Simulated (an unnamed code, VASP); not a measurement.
Two plane-wave programs on AlH5

Contents of INCAR:

```
PREC     = Accurate       # precision mode
ENCUT    = 500            # plane-wave cutoff, eV
EDIFF    = 1E-7           # SCF threshold, eV
ISMEAR   = 0              # smearing method
SIGMA    = 0.1            # smearing width, eV
LREAL    = F              # projectors in reciprocal space
LASPH    = T              # aspherical terms in the spheres
NELM     = 120            # most SCF steps
ALGO     = Normal         # electronic algorithm
ISIF     = 3              # what is computed and relaxed
LWAVE    = F              # write WAVECAR
LCHARG   = F              # write CHGCAR
GGA      = PE             # functional
IBRION   = 2              # ionic algorithm
NSW      = 90             # ionic steps
EDIFFG   = -0.04          # ionic threshold
GGA_COMPAT= F            
NELMIN   = 4
```

Contents of KPOINTS:

```
Automatic mesh
0
Gamma
  4 4 4
```

Contents of POSCAR:

```
AlH5
1.0
    3.7842855500      0.0000000000      0.0000000000
    0.0000000000      3.7842855500      0.0000000000
    0.0000000000      0.0000000000      3.7842855500
Al H
1 5
Direct
    0.0000000000      0.0000000000      0.0000000000
    0.3305600700      0.3305600700      0.3305600700
    0.6694399300      0.6694399300      0.3305600700
    0.6694399300      0.3305600700      0.6694399300
    0.3305600700      0.6694399300      0.6694399300
    0.5000000000      0.5000000000      0.5000000000
```

Input for the unnamed code:

```yaml
crystal:
  lattice:
    - [3.78428555, 0.0, 0.0]
    - [0.0, 3.78428555, 0.0]
    - [0.0, 0.0, 3.78428555]
  atoms:
    - { symbol: Al, position: [0.0, 0.0, 0.0] }
    - { symbol: H, position: [0.33056007, 0.33056007, 0.33056007] }
    - { symbol: H, position: [0.66943993, 0.66943993, 0.33056007] }
    - { symbol: H, position: [0.66943993, 0.33056007, 0.66943993] }
    - { symbol: H, position: [0.33056007, 0.66943993, 0.66943993] }
    - { symbol: H, position: [0.5, 0.5, 0.5] }
basis:
  ecutwfc: 420
kpoints:
  mp_grid: { grid: [4, 4, 4] }
hamiltonian:
  xc: pbe
scf:
  occupations: { method: gaussian, width: 0.1 }
  lower_state_search: "off"
output:
  forces: true
  stress: true
  eigenvalues: true
relax:
  adjacent_minimum: "off"
  f_tol: 0.04
  max_steps: 70
  cell: { stress_tol: 0.4 }
```

Alike in both runs: task relaxation of cell and atoms; functional PBE; k mesh 4 × 4 × 4; occupations gaussian, width 0.1 eV; no spin polarisation.

|  | VASP | unnamed code |
| --- | --- | --- |
| version | VASP 6.6.1 | unnamed code |
| potentials or method | VASP PAW PBE potentials, release 64 (Al, H), cutoff 500 eV | scalar-relativistic, plane waves, PAW |
| valence electrons in the cell | 8 | 8 |

|  | VASP | unnamed code | unnamed code less VASP |
| --- | --- | --- | --- |
| gap on the k mesh at the Fermi level, each at its own relaxed structure (eV) | none | none | - |
| relaxed volume (Å³/atom) | 6.94 | 6.91 | -0.031 |
| relaxed cell length with the largest relative difference (Å) | 3.467 | 3.461 | -0.0052 |

A gap of «none» marks a metal or a gap that the smearing closes.

The k mesh is coarse, so the values compare programs but aren't converged. Noted on VASP's run: the volume moved by over 15 %.

Time and hardware:

- unnamed code: 4.2 s of wall time on 1 thread of an Intel Xeon Platinum 8259CL (Skylake/Cascade Lake), started by `dft run input.yaml --threads 1 --pin off --max-ram 2048MiB --backend cpu --events-out ev --progress --plain --runs-dir out`.

Each time is that of a single run on a shared host, so it is rough. The unnamed code's time covers its whole relaxation, of 5 steps. The unnamed code was a development build.
